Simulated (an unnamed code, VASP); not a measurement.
## Two plane-wave programs on Si63C67

```xyz
130
Lattice="12.2339 0.0000 0.0000 -6.1169 10.5949 0.0000 0.0000 0.0000 10.0123" Properties=species:S:1:pos:R:3 pbc="T T T"
Si    0.0000   -0.0755    9.9163
Si   -1.5267    2.6844    9.9560
Si   -3.0547    5.3039   10.0054
Si   -4.5799    7.9213   10.0049
Si    3.0438    0.0045    9.9975
Si    1.5267    2.6844    9.9560
Si    0.0000    5.3277    9.9974
Si   -1.5317    7.9631    9.9979
Si    6.1169    0.0137    9.9982
Si    4.5804    2.6551   10.0152
Si    3.0547    5.3039   10.0054
Si    1.5317    7.9631    9.9979
Si    9.1901    0.0045    9.9975
Si    7.6535    2.6551   10.0152
Si    6.1169    5.2867   10.0078
Si    4.5799    7.9213   10.0049
Si   -1.5155    4.4864    2.4949
Si   -3.0421    7.0462    2.4979
Si   -4.5530    9.6019    2.4981
Si    2.9399    1.7856    2.4891
Si    1.5155    4.4864    2.4949
Si    0.0000    7.1182    2.4926
Si   -1.5434    9.7433    2.4904
Si    6.1169    1.7793    2.4942
Si    4.5727    4.4070    2.5011
Si    3.0421    7.0462    2.4979
Si    1.5434    9.7433    2.4904
Si    9.2940    1.7856    2.4891
Si    7.6612    4.4070    2.5011
Si    6.1169    7.0223    2.4987
Si    4.5530    9.6019    2.4981
Si    1.5689    0.8521    5.1061
Si    0.0000    3.6012    5.1028
Si   -1.5226    6.2021    4.9946
Si   -3.0533    8.8290    4.9915
Si    4.5782    0.9035    4.9843
Si    3.0425    3.5412    5.0026
Si    1.5226    6.2021    4.9946
Si    0.0000    8.8554    4.9916
Si    7.6557    0.9035    4.9843
Si    6.1169    3.5418    4.9971
Si    4.5824    6.1797    4.9964
Si    3.0533    8.8290    4.9915
Si   10.6650    0.8521    5.1061
Si    9.1914    3.5412    5.0026
Si    7.6515    6.1797    4.9964
Si    6.1169    8.8143    5.0018
Si    0.0000    1.7544    7.5226
Si   -1.5318    4.4443    7.5126
Si   -3.0512    7.0659    7.4972
Si   -4.5690    9.6831    7.5063
Si    3.0714    1.7721    7.5241
Si    1.5318    4.4443    7.5126
Si    0.0000    7.0843    7.4968
Si   -1.5292    9.7264    7.4970
Si    6.1169    1.7785    7.5025
Si    4.5836    4.4184    7.5055
Si    3.0512    7.0659    7.4972
Si    1.5292    9.7264    7.4970
Si    9.1625    1.7721    7.5241
Si    7.6503    4.4184    7.5055
Si    6.1169    7.0581    7.5056
Si    4.5690    9.6831    7.5063
C     0.0000   -0.3706    1.7299
C    -1.4185    2.7884    1.7952
C    -3.0571    5.3034    1.8783
C    -4.5666    7.8660    1.8784
C     3.0106    0.0078    1.8743
C     1.4185    2.7884    1.7952
C     0.0000    5.3736    1.8750
C    -1.5392    7.9781    1.8735
C     6.1169    0.0163    1.8724
C     4.5387    2.6410    1.8888
C     3.0571    5.3034    1.8783
C     1.5392    7.9781    1.8735
C     9.2233    0.0078    1.8743
C     7.6952    2.6410    1.8888
C     6.1169    5.2616    1.8817
C     4.5666    7.8660    1.8784
C     0.0000    2.3002    2.1575
C     0.0000    1.7908    4.7949
C    -1.5137    4.4297    4.3784
C    -3.0548    7.0670    4.3691
C    -4.5978    9.7119    4.3749
C     3.0170    1.7750    4.3723
C     1.5137    4.4297    4.3784
C     0.0000    7.0932    4.3659
C    -1.5357    9.7326    4.3635
C     6.1169    1.7800    4.3660
C     4.5786    4.4146    4.3750
C     3.0548    7.0670    4.3691
C     1.5357    9.7326    4.3635
C     9.2169    1.7750    4.3723
C     7.6553    4.4146    4.3750
C     6.1169    7.0528    4.3709
C     4.5978    9.7119    4.3749
C     1.5634    0.8563    6.9598
C     0.0000    3.5597    6.9602
C    -1.5225    6.1979    6.8736
C    -3.0448    8.8247    6.8704
C     4.5892    0.8988    6.8765
C     3.0493    3.5367    6.8901
C     1.5225    6.1979    6.8736
C     0.0000    8.8502    6.8782
C     7.6447    0.8988    6.8765
C     6.1169    3.5422    6.8848
C     4.5834    6.1831    6.8843
C     3.0448    8.8247    6.8704
C    10.6705    0.8563    6.9598
C     9.1846    3.5367    6.8901
C     7.6505    6.1831    6.8843
C     6.1169    8.8238    6.8858
C     0.0000    1.7398    9.3973
C    -1.5285    4.4480    9.3611
C    -3.0500    7.0633    9.3705
C    -4.5692    9.6754    9.3561
C     3.0579    1.7775    9.3881
C     1.5285    4.4480    9.3611
C     0.0000    7.0893    9.3696
C    -1.5336    9.7294    9.3731
C     6.1169    1.7801    9.3830
C     4.5832    4.4169    9.3804
C     3.0500    7.0633    9.3705
C     1.5336    9.7294    9.3731
C     9.1760    1.7775    9.3881
C     7.6507    4.4169    9.3804
C     6.1169    7.0520    9.3818
C     4.5692    9.6754    9.3561
C     0.0000    0.8532    2.3759
C     0.0000    1.5958    3.4241
```

Alike in both runs: functional LDA; k mesh 1 × 1 × 1; no spin polarisation.

The unnamed code relaxed the structure, and its values are those at the end. VASP's run is a single point on that final structure, the one shown.

```csv
,VASP,unnamed code
version,VASP 6.6.1,unnamed code
potentials or method,"VASP PAW LDA potentials, release 64 (Si, C)","scalar-relativistic, plane waves, PAW"
plane-wave cutoff (eV),520,500
occupations,"gaussian, width 0.01 eV",fixed
valence electrons in the cell,520,520
```

|  | VASP | unnamed code | unnamed code less VASP |
| --- | --- | --- | --- |
| gap on the k mesh at the Fermi level (eV) | 1.93 | 1.94 | +0.009 |
| least direct gap on the mesh (eV) | 1.93 | 1.94 | +0.009 |
| rms of the force components (eV/Å) | 0.009 | 0.000 | -0.0089 |

LDA's correlation is that of Perdew and Zunger in VASP and of Perdew and Wang (1992) in the unnamed code.

Run times:

- unnamed code: 186 s of wall time on 8 threads of an Arm Neoverse N1, started by `dft run input.yaml --threads 8 --pin off --max-ram 20480MiB --backend cpu --events-out ev --progress --plain --runs-dir out`.

Each run was timed once on a host shared with other jobs, which can slow it. The unnamed code's time covers its whole relaxation, of 10 steps. The unnamed code was a development build. These times show the scale of the cost.
